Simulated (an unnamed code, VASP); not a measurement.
Two plane-wave programs on InSb

```
In Sb
1.0
     0.00000    3.01108    3.01108
     3.01108    0.00000    3.01108
     3.01108    3.01108    0.00000
In Sb
1 1
Direct
  0.00000 0.00000 0.00000
  0.50000 0.50000 0.50000
```

Alike in both runs: functional PBEsol; k mesh 5 × 5 × 5; occupations tetrahedron; no spin polarisation.

The unnamed code relaxed the structure, and its values are those at the end. VASP's run is a single point on that final structure, the one shown.

```csv
,VASP,unnamed code
version,VASP 6.6.1,unnamed code
potentials or method,"VASP PAW PBE potentials, release 64 (In_d, Sb), cutoff 500 eV",PAW plane waves
valence electrons in the cell,18,28
```

VASP gave:

* gap on the k mesh at the Fermi level (eV): none
* pressure (GPa): 0.1

Problem. Estimate the unnamed code's values.

Solution. gap on the k mesh at the Fermi level (eV): none; pressure (GPa): 0.0.

VASP's potentials were made for PBE, not for PBEsol. A gap of «none» marks a metal or a gap that the smearing closes. With one functional, cell and mesh, what is left measures potentials, basis and numerics. VASP's potentials hold 18 valence electrons a cell and the unnamed code's 28, so a difference there can come from the potentials and not from the codes. The unnamed code's warnings: band table not solved further, forces under tetrahedra, tetrahedron derivatives may miss energy slope.

The k mesh is coarse, so the values compare programs but aren't converged. Spin-orbit coupling is off throughout.

Time and hardware:

- unnamed code: 8 s of wall time on 1 thread of an Arm Neoverse N1, started by `dft run input.yaml --threads 1 --pin off --max-ram 2560MiB --backend cpu --events-out ev --progress --plain --runs-dir out`.

Each run was timed once on a shared host, so it is rough. The unnamed code's time covers its whole relaxation, of 5 steps. The unnamed code was a development build.
